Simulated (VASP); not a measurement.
Input of a VASP 6.6.1 run:

The input POSCAR:

```
GaSb
1.0
    0.0000000000      3.1100000000      3.1100000000
    3.1100000000      0.0000000000      3.1100000000
    3.1100000000      3.1100000000      0.0000000000
Ga Sb
1 1
Direct
    0.0055692952      0.0055692952      0.0055692952
    0.2500000000      0.2500000000      0.2500000000
```

Contents of INCAR.step1:

```
PREC = Accurate
ENCUT = 520
EDIFF = 1E-5
ISMEAR = -1
SIGMA = 0.1
LREAL = F
LASPH = T
NELM = 80
ALGO = Normal
ISIF = 2
LWAVE = T
LCHARG = F
NBANDS = 16
GGA = PE
```

INCAR.step2

```
PREC = Accurate
ENCUT = 520
EDIFF = 1E-6
ISMEAR = -1
SIGMA = 0.1
LREAL = F
LASPH = T
NELM = 80
ALGO = Normal
ISIF = 2
LWAVE = F
LCHARG = F
GGA = PE
LHFCALC = T
HFSCREEN = 0.2079
PRECFOCK = Normal
NBANDS = 16
ISTART = 1
```

File KPOINTS:

```
regular mesh
0
Gamma
  4 4 4
```

Potentials or basis: VASP PAW PBE potentials, release 64 (Ga_d, Sb).

Run with:

```bash
$ cat potpaw_PBE.64/Ga_d/POTCAR potpaw_PBE.64/Sb/POTCAR > POTCAR
$ cp INCAR.step1 INCAR
$ mpirun -np 1 vasp_std > vasp.out
$ cp INCAR.step2 INCAR
$ mpirun -np 1 vasp_std > vasp.out
```

(1) Estimate the largest force.

(2) What does it give for the band gap on the k mesh?

Answers

(1) 0.493 eV/Å.

(2) 0.37 eV.

Caveat: the k points lie up to 0.44 Å⁻¹ apart; the PAW data sets were made with another functional, which shifts forces and pressure a little; spin-orbit coupling is left out, which moves the levels of the heavy elements.

Cost: the HSE06 single point behind this (2 atoms in its input) took 23 min of wall time on one MPI rank of AMD EPYC 9R14 (Zen 4). The host was shared with other jobs, which can slow a run.
